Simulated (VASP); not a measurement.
# In2SbAs (I-42d) in VASP: notebook

The runs below take In2SbAs through single point, with PBE.

All numbers are computed with VASP 6.6.1; they aren't measurements. Logs are shortened: lines on timing, memory, paths and dates and some standing lists are left out, and cuts for length are marked.

## (1) The cell of the first run

The structure is tetragonal, space group I-42d (No. 122). The conventional cell has a = 6.286 Å, b = 6.286 Å, c = 12.523 Å, α = 90.00°, β = 90.00°, γ = 90.00°. As (site symmetry -4) has 4 In at 2.64 Å within 3.5 Å. Within 3.5 Å of In (site symmetry 2) lie 2 As at 2.64 Å and 2 Sb at 2.80 Å. Sb (site symmetry -4) has 4 In at 2.80 Å within 3.7 Å.

## (2) Single point, PBE (30.92 Å³/atom)

INCAR reads:

```
PREC = Accurate ; ENCUT = 520
EDIFF = 1E-6 ; ISMEAR = -1
SIGMA = 0.02 ; LREAL = False
LASPH = True ; NELM = 80
ALGO = Normal ; ISIF = 2
LWAVE = False ; LCHARG = False
GGA = PE ; NBANDS = 46
```

KPOINTS reads:

```
Automatic mesh
0
Gamma
  6 6 6
```

POSCAR reads:

```
In2SbAs
1.0
   -3.1428281271      3.1428281271      6.2616200988
    3.1428281271     -3.1428281271      6.2616200988
    3.1428281271      3.1428281271     -6.2616200988
As In Sb
2 4 2
Direct
    0.0000000000      0.0000000000      0.0000000000
    0.2500000000      0.7500000000      0.5000000000
    0.6250000000      0.6472307510      0.5222307510
    0.8972307510      0.3750000000      0.0222307510
    0.1250000000      0.1027692490      0.4777692490
    0.3527692490      0.8750000000     -0.0222307510
    0.5000000000      0.5000000000      0.0000000000
    0.7500000000      0.2500000000      0.5000000000
```

Potentials or basis: VASP PAW PBE potentials, release 64 (As, In_d, Sb).

Started as:

```bash
$ cat potpaw_PBE.64/As/POTCAR potpaw_PBE.64/In_d/POTCAR potpaw_PBE.64/Sb/POTCAR > POTCAR
$ mpirun -np 1 vasp_std > vasp.out
```

OUTCAR:

```text
PREC = Accurate
   ENCUT = 520
   EDIFF = 1E-6
   ISMEAR = -1
   LREAL = False
   LASPH = True
   NELM = 80
   ISIF = 2
   GGA = PE

 ion  position               nearest neighbor table
   1  0.000  0.000  0.000-   3 2.64   4 2.64   5 2.64   6 2.64
   2  0.250  0.750  0.500-   3 2.64   4 2.64   5 2.64   6 2.64
   3  0.625  0.647  0.522-   1 2.64   2 2.64   8 2.80   7 2.80
   4  0.897  0.375  0.022-   1 2.64   2 2.64   7 2.80   8 2.80
   5  0.125  0.103  0.478-   1 2.64   2 2.64   8 2.80   7 2.80
   6  0.353  0.875  0.978-   1 2.64   2 2.64   7 2.80   8 2.80
   7  0.500  0.500  0.000-   4 2.80   6 2.80   3 2.80   5 2.80
   8  0.750  0.250  0.500-   3 2.80   5 2.80   4 2.80   6 2.80

  LATTYP: Found a body centered tetragonal cell.
 ALAT       =     6.2856562542
 C/A-ratio  =     1.9923520618

  Lattice vectors:

 A1 = (  -3.1428281271,   3.1428281271,   6.2616200988)
 A2 = (   3.1428281271,  -3.1428281271,   6.2616200988)
 A3 = (   3.1428281271,   3.1428281271,  -6.2616200988)

Analysis of symmetry for initial positions (statically):
=====================================================================
 Subroutine PRICEL returns:
 Original cell was already a primitive cell.

 Routine SETGRP: Setting up the symmetry group for a
 body centered tetragonal supercell.

 Subroutine GETGRP returns: Found  8 space group operations
 (whereof  4 operations were pure point group operations)
 out of a pool of 16 trial point group operations.

The static configuration has the point symmetry S_4 .
 The point group associated with its full space group is D_2d.

Analysis of symmetry for dynamics (positions and initial velocities):
=====================================================================
 Subroutine PRICEL returns:
 Original cell was already a primitive cell.

 Routine SETGRP: Setting up the symmetry group for a
 body centered tetragonal supercell.

 Subroutine GETGRP returns: Found  8 space group operations
 (whereof  4 operations were pure point group operations)
 out of a pool of 16 trial point group operations.

The dynamic configuration has the point symmetry S_4 .
 The point group associated with its full space group is D_2d.

 Subroutine INISYM returns: Found  8 space group operations
 (whereof  4 operations are pure point group operations),
 and found     1 'primitive' translations

----------------------------------------------------------------------------------------

                                     Primitive cell

  volume of cell :     247.3933

  direct lattice vectors                    reciprocal lattice vectors
    -3.142828127  3.142828127  6.261620099     0.000000000  0.159092378  0.079851539
     3.142828127 -3.142828127  6.261620099     0.159092378  0.000000000  0.079851539
     3.142828127  3.142828127 -6.261620099     0.159092378  0.159092378  0.000000000

  length of vectors
     7.678712362  7.678712362  7.678712362     0.178007452  0.178007452  0.224990598

  position of ions in fractional coordinates (direct lattice)
     0.000000000  0.000000000  0.000000000
     0.250000000  0.750000000  0.500000000
     0.625000000  0.647230751  0.522230751
     0.897230751  0.375000000  0.022230751
     0.125000000  0.102769249  0.477769249
     0.352769249  0.875000000  0.977769249
     0.500000000  0.500000000  0.000000000
     0.750000000  0.250000000  0.500000000

  ion indices of the primitive-cell ions
   primitive index   ion index
                 1           1
                 2           2
                 3           3
                 4           4
                 5           5
                 6           6
                 7           7
                 8           8

----------------------------------------------------------------------------------------

 KPOINTS: Automatic mesh

Automatic generation of k-mesh.
 Grid dimensions read from file:
 generate k-points for:    6    6    6

 Generating k-lattice:

  Cartesian coordinates                     Fractional coordinates (reciprocal lattice)
     0.000000000  0.026515396  0.013308590     0.166666667  0.000000000 -0.000000000
     0.026515396  0.000000000  0.013308590     0.000000000  0.166666667 -0.000000000
     0.026515396  0.026515396  0.000000000     0.000000000  0.000000000  0.166666667

  Length of vectors
     0.029667909  0.029667909  0.037498433

  Shift w.r.t. Gamma in fractional coordinates (k-lattice)
     0.000000000  0.000000000  0.000000000

 Subroutine IBZKPT returns following result:
 ===========================================

 Found     30 irreducible k-points:

 Following reciprocal coordinates:
            Coordinates               Weight
  0.000000  0.000000  0.000000      1.000000
  0.166667  0.000000 -0.000000      8.000000
  0.333333  0.000000 -0.000000      8.000000
  0.500000  0.000000  0.000000      4.000000
  0.166667  0.166667 -0.000000      8.000000
  0.333333  0.166667  0.000000     16.000000
[... 16 lines left out ...]
 -0.333333 -0.333333  0.166667      8.000000
 -0.166667 -0.333333  0.166667      8.000000
 [... further k-points ...]
   k-points           NKPTS =     30   k-points in BZ     NKDIM =     30   number of bands    NBANDS=     46
   number of dos      NEDOS =    301   number of ions     NIONS =      8
   total plane-waves  NPLWV = 216000
   dimension x,y,z NGX =    60 NGY =   60 NGZ =   60
   dimension x,y,z NGXF=   120 NGYF=  120 NGZF=  120
   ions per type =               2   4   2
   NGX,Y,Z   is equivalent  to a cutoff of  12.99, 12.99, 12.99 a.u.
   NGXF,Y,Z  is equivalent  to a cutoff of  25.98, 25.98, 25.98 a.u.
 SYSTEM =  unknown system
   PREC   = accura    normal or accurate (medium, high low for compatibility)
   ISTART =      0    job   : 0-new  1-cont  2-samecut
   ICHARG =      2    charge: 1-file 2-atom 10-const
   ISPIN  =      1    spin polarized calculation?
   LNONCOLLINEAR =      F non collinear calculations
   LSORBIT =      F    spin-orbit coupling
   LASPH  =      T    aspherical Exc in radial PAW
   ENCUT  =  520.0 eV  38.22 Ry    6.18 a.u.  14.28 14.28 14.28*2*pi/ulx,y,z
   NELM   =     80;   NELMIN=  2; NELMDL= -5     # of ELM steps
   EDIFF  = 0.1E-05   stopping-criterion for ELM
   LREAL  =      F    real-space projection
   EDIFFG = 0.1E-04   stopping-criterion for IOM
   NSW    =      0    number of steps for IOM
   IBRION =     -1    ionic relax: 0-MD 1-quasi-New 2-CG
   NFREE  =      0    steps in history (QN), initial steepest desc. (CG)
   ISIF   =      2    stress and relaxation
   ISYM   =      2    0-nonsym 1-usesym 2-fastsym
   POTIM  = 0.5000    time-step for ionic-motion
   TEBEG  =    0.0;   TEEND  =   0.0 temperature during run
   PSTRESS=    0.0 pullay stress
   NELECT =      72.0000    total number of electrons
   NUPDOWN=      -1.0000    fix difference up-down
   EMIN   =  10.00;   EMAX   =-10.00  energy-range for DOS
   EFERMI =   0.00;   METHOD = LEGACY
   ISMEAR =    -1;   SIGMA  =   0.02  broadening in eV -4-tet -1-fermi 0-gaus
   EFERMI_NEDOS =   21; number of points for ismear=-14 and -15
   IALGO  =     38    algorithm
   IMIX   =      4    mixing-type and parameters
     AMIX     =   0.40;   BMIX     =  1.00
     AMIX_MAG =   1.60;   BMIX_MAG =  1.00
  volume/ion in A,a.u.               =      30.92       208.69
  Fermi-wavevector in a.u.,A,eV,Ry     =   1.084900  2.050164 16.014164  1.177008
  Thomas-Fermi vector in A             =   2.221001
   LORBIT       =      0    0 simple, 1 ext, 2 COOP (PROOUT), +10 PAW based schemes
   GGA     = PE    functional components
   LHFCALC =     F    Hartree Fock is set to
   AEXX    =    0.0000 exact exchange contribution
   IVDW    =     0    specifies the selected vdW correction
   LEPSILON=     F    determine dielectric tensor
   LRPA    =     F    only Hartree local field effects (RPA)
 non-spin polarized calculation
  energy-cutoff  :      520.00
  volume of cell :      247.39
 maximum number of plane-waves:      6687
 NGX is ok and might be reduce to    60
   NGX = 29   NGY = 29   NGZ = 29

 number of electron      71.9999998 magnetization

 Free energy of the ion-electron system (eV)
  ---------------------------------------------------
  ext. energy  EPLUGINS =         0.00000000
  ---------------------------------------------------
  free energy    TOTEN  =       -29.12197751 eV

  energy without entropy =      -29.12166219  energy(sigma->0) =      -29.12181985

 E-fermi :   4.8026     XC(G=0):  -8.8652

 val. band max:        4.7728398005   @ k =   0.0000   0.0000   0.0000
 cond. band min:       4.8124992705   @ k =   0.0000   0.0000   0.0000
 fundamental gap:      0.0396594700
 Fermi energy:         4.8026157138

 k-point     1 :       0.0000    0.0000    0.0000
  band No.  band energies     occupation
      1      -9.8521      2.00000
      2      -9.8200      2.00000
      3      -9.7784      2.00000
      4      -9.7029      2.00000
      5      -9.7019      2.00000
      6      -9.7019      2.00000
[... 38 lines left out ...]
     45       8.8757      0.00000
     46       9.0075      0.00000

 k-point     2 :       0.1667    0.0000   -0.0000
  band No.  band energies     occupation
      1      -9.8486      2.00000
      2      -9.8189      2.00000
      3      -9.7744      2.00000
      4      -9.7098      2.00000
      5      -9.6996      2.00000
      6      -9.6972      2.00000
[... 38 lines left out ...]
     45       8.6809      0.00000
     46       9.2415      0.00000

 k-point     3 :       0.3333    0.0000   -0.0000
  band No.  band energies     occupation
      1      -9.8406      2.00000
      2      -9.8162      2.00000
      3      -9.7633      2.00000
      4      -9.7274      2.00000
      5      -9.6913      2.00000
      6      -9.6864      2.00000
[... 38 lines left out ...]
     45       9.3933      0.00000
     46       9.4471      0.00000

 k-point     4 :       0.5000    0.0000    0.0000
  band No.  band energies     occupation
      1      -9.8358      2.00000
      2      -9.8144      2.00000
      3      -9.7541      2.00000
      4      -9.7392      2.00000
      5      -9.6843      2.00000
      6      -9.6786      2.00000
[... 920 lines left out ...]
     45       8.9157      0.00000
     46       9.2809      0.00000

 k-point    23 :      -0.3333   -0.3333    0.1667
  band No.  band energies     occupation
      1      -9.8410      2.00000
      2      -9.8289      2.00000
      3      -9.7657      2.00000
      4      -9.7319      2.00000
      5      -9.6893      2.00000
      6      -9.6866      2.00000
[... 38 lines left out ...]
     45       9.2845      0.00000
     46       9.5214      0.00000

 k-point    24 :      -0.1667   -0.3333    0.1667
  band No.  band energies     occupation
      1      -9.8457      2.00000
      2      -9.8271      2.00000
      3      -9.7731      2.00000
      4      -9.7210      2.00000
      5      -9.6950      2.00000
      6      -9.6914      2.00000
[... 38 lines left out ...]
     45       8.7441      0.00000
     46       9.2155      0.00000

 [... further k-points ...]
[... 5 lines left out ...]
  --------------------------------------------------------------------------------------
  -------------------------------------------------------------------------------------
  Total        4.6857007      4.6857007      4.6630080      0.0000000     -0.0000000      0.0000000
  in kB       30.3456998     30.3456998     30.1987364      0.0000000     -0.0000000      0.0000000
  external PRESSURE =      30.2967120 kB  Pullay stress =       0.0000000 kB

 VOLUME and BASIS-vectors are now :
 -----------------------------------------------------------------------------
  energy-cutoff  :      520.00
  volume of cell :      247.39
      direct lattice vectors                 reciprocal lattice vectors
    -3.142828127  3.142828127  6.261620099     0.000000000  0.159092378  0.079851539
     3.142828127 -3.142828127  6.261620099     0.159092378  0.000000000  0.079851539
     3.142828127  3.142828127 -6.261620099     0.159092378  0.159092378  0.000000000

 POSITION                                       TOTAL-FORCE (eV/Angst)
 -----------------------------------------------------------------------------------
      0.00000      0.00000      0.00000         0.000000      0.000000     -0.000000
      3.14283     -0.00000      3.13081         0.000000      0.000000      0.000000
      1.71115      1.57141      4.69622         0.014908      0.000000     -0.000000
     -1.57141      1.71115      7.82703         0.000000      0.014908     -0.000000
      1.43168      1.57141     -1.56541        -0.014908      0.000000     -0.000000
      4.71424      1.43168      1.56541         0.000000     -0.014908     -0.000000
      0.00000      0.00000      6.26162         0.000000      0.000000     -0.000000
     -0.00000      3.14283      3.13081         0.000000      0.000000     -0.000000
 -----------------------------------------------------------------------------------
    total drift:                               -0.000000     -0.000000      0.000000

  FREE ENERGIE OF THE ION-ELECTRON SYSTEM (eV)
  ---------------------------------------------------
  free  energy   TOTEN  =       -29.1219775084 eV

  energy  without entropy=      -29.1216621882  energy(sigma->0) =      -29.12181985
```

Wall time 5.7 min (1 thread of Intel Xeon Platinum 8488C (Sapphire Rapids), shared host); peak memory 0.64 GiB.

Results:

```
Free energy            : -29.1220 eV
Pressure               : 3.0 GPa
Largest force          : 0.015 eV/Å
Band gap on the k mesh : 0.04 eV
```

Forces in eV/Å, atoms in the order of the input:
```
As   0.000  0.000  0.000
As   0.000  0.000  0.000
In   0.015  0.000  0.000
In   0.000  0.015  0.000
In  -0.015  0.000  0.000
In   0.000 -0.015  0.000
Sb   0.000  0.000  0.000
Sb   0.000  0.000  0.000
```

Caveat: the cell stands under pressure; spin-orbit coupling is left out, which moves the levels of the heavy elements.

## (3) Single point, PBE

This run uses another cell than the first one, of 31.71 Å³/atom.

INCAR reads:

```
SYSTEM = In2SbAs
PREC = Accurate ; ENCUT = 520
EDIFF = 1E-7 ; ISMEAR = -1
SIGMA = 0.02 ; LREAL = .FALSE.
LASPH = .TRUE. ; NELM = 80
ALGO = Normal ; ISIF = 2
LWAVE = .FALSE. ; LCHARG = .FALSE.
GGA = PE ; NBANDS = 46
```

KPOINTS reads:

```
Automatic mesh
0
G
  6 6 6
  0 0 0
```

POSCAR reads:

```
In2SbAs
1.0
   -3.1690439246      3.1690439246      6.3152305142
    3.1690439246     -3.1690439246      6.3152305142
    3.1690439246      3.1690439246     -6.3152305142
As In Sb
2 4 2
Direct
    0.0000000000      0.0000000000      0.0000000000
    0.2500000000      0.7500000000      0.5000000000
    0.6250000000      0.6476029919      0.5226029919
    0.8976029919      0.3750000000      0.0226029919
    0.1250000000      0.1023970081      0.4773970081
    0.3523970081      0.8750000000     -0.0226029919
    0.5000000000      0.5000000000      0.0000000000
    0.7500000000      0.2500000000      0.5000000000
```

Potentials or basis: VASP PAW PBE potentials, release 64 (As, In_d, Sb).

Started as:

```bash
$ cat potpaw_PBE.64/As/POTCAR potpaw_PBE.64/In_d/POTCAR potpaw_PBE.64/Sb/POTCAR > POTCAR
$ mpirun -np 1 vasp_std > vasp.out
```

Wall time 6 min (1 thread of Intel Xeon Platinum 8488C (Sapphire Rapids), shared host); peak memory 0.69 GiB.

The run converged. Its results:

```yaml
Free_energy: -29.2152 eV
Pressure: 1.7 GPa
Largest_force: 0.013 eV/Å
Band_gap_on_the_k_mesh: 0.04 eV
```

Forces in eV/Å, atoms in the order of the input:
```
As   0.000  0.000  0.000
As   0.000  0.000  0.000
In  -0.013  0.000  0.000
In   0.000 -0.013  0.000
In   0.013  0.000  0.000
In   0.000  0.013  0.000
Sb   0.000  0.000  0.000
Sb   0.000  0.000  0.000
```

Levels at points of the mesh, in eV from the valence-band top:
| k point | band 33 | band 34 | band 35 | band 36 | band 37 | band 38 | band 39 | band 40 |
| --- | --- | --- | --- | --- | --- | --- | --- | --- |
| (0.00, 0.00, 0.00) | -2.12 | -0.39 | 0.00 | 0.00 | 0.04 | 1.48 | 1.64 | 3.40 |
| (0.50, 0.00, 0.00) | -1.87 | -1.67 | -1.20 | -0.81 | 2.35 | 2.47 | 2.63 | 2.72 |
| (0.50, 0.50, 0.00) | -0.93 | -0.93 | -0.76 | -0.76 | 0.65 | 0.65 | 2.26 | 2.26 |
| (0.50, 0.50, 0.50) | -1.36 | -1.36 | -1.26 | -1.26 | 1.46 | 1.46 | 1.69 | 1.69 |

Caveat: spin-orbit coupling is left out, which moves the levels of the heavy elements.

## (4) Single point, PBE (33.88 Å³/atom)

This run uses another cell than the first one, of 33.88 Å³/atom.

INCAR reads:

```
SYSTEM = In2SbAs
ALGO = Normal
EDIFF = 1E-6
ENCUT = 520
GGA = PE
ISIF = 2
ISMEAR = -1
LASPH = .True.
LCHARG = .False.
LREAL = .False.
LWAVE = .False.
NBANDS = 46
NELM = 60
PREC = Accurate
SIGMA = 0.02
```

KPOINTS reads:

```
k-points
0
Gamma
  6 6 6
  0 0 0
```

POSCAR reads:

```
In2SbAs
1.0
   -3.2400901083      3.2400901083      6.4554002076
    3.2400901083     -3.2400901083      6.4554002076
    3.2400901083      3.2400901083     -6.4554002076
As In Sb
2 4 2
Direct
    0.0000000000      0.0000000000      0.0000000000
    0.2500000000      0.7500000000      0.5000000000
    0.6250000000      0.6472307510      0.5222307510
    0.8972307510      0.3750000000      0.0222307510
    0.1250000000      0.1027692490      0.4777692490
    0.3527692490      0.8750000000     -0.0222307510
    0.5000000000      0.5000000000      0.0000000000
    0.7500000000      0.2500000000      0.5000000000
```

Started as:

```bash
$ cat potpaw_PBE.64/As/POTCAR potpaw_PBE.64/In_d/POTCAR potpaw_PBE.64/Sb/POTCAR > POTCAR
$ mpirun -np 1 vasp_std > vasp.out
```

It took 6.5 min on 1 thread of Intel Xeon Platinum 8488C (Sapphire Rapids), shared host; peak memory 0.68 GiB.

Results (log left out):

* Free energy: -29.2369 eV
* Pressure: -1.2 GPa
* Largest force: 0.014 eV/Å
* Band gap on the k mesh: 0.04 eV

Forces on the atoms (eV/Å):
```
As   0.000  0.000  0.000
As   0.000  0.000  0.000
In  -0.014  0.000  0.000
In   0.000 -0.014  0.000
In   0.014  0.000  0.000
In   0.000  0.014  0.000
Sb   0.000  0.000  0.000
Sb   0.000  0.000  0.000
```

Levels at points of the mesh, in eV from the valence-band top:
```
           k point  band 32  band 33  band 34  band 35  band 36  band 37  band 38  band 39  band 40  band 41
(0.00, 0.00, 0.00)    -1.92    -1.92    -0.73     0.00     0.00     0.04     1.58     1.64     3.35     3.35
(0.50, 0.00, 0.00)    -1.73    -1.69    -1.50    -1.09    -0.73     2.13     2.25     2.50     2.66     2.98
(0.50, 0.50, 0.00)    -1.03    -0.85    -0.85    -0.69    -0.69     0.53     0.53     2.10     2.10     4.11
(0.50, 0.50, 0.50)    -1.93    -1.22    -1.22    -1.13    -1.13     1.54     1.54     1.68     1.68     1.95
```

Caveat: spin-orbit coupling is left out, which moves the levels of the heavy elements.

(Continued in part 2 of 2.)
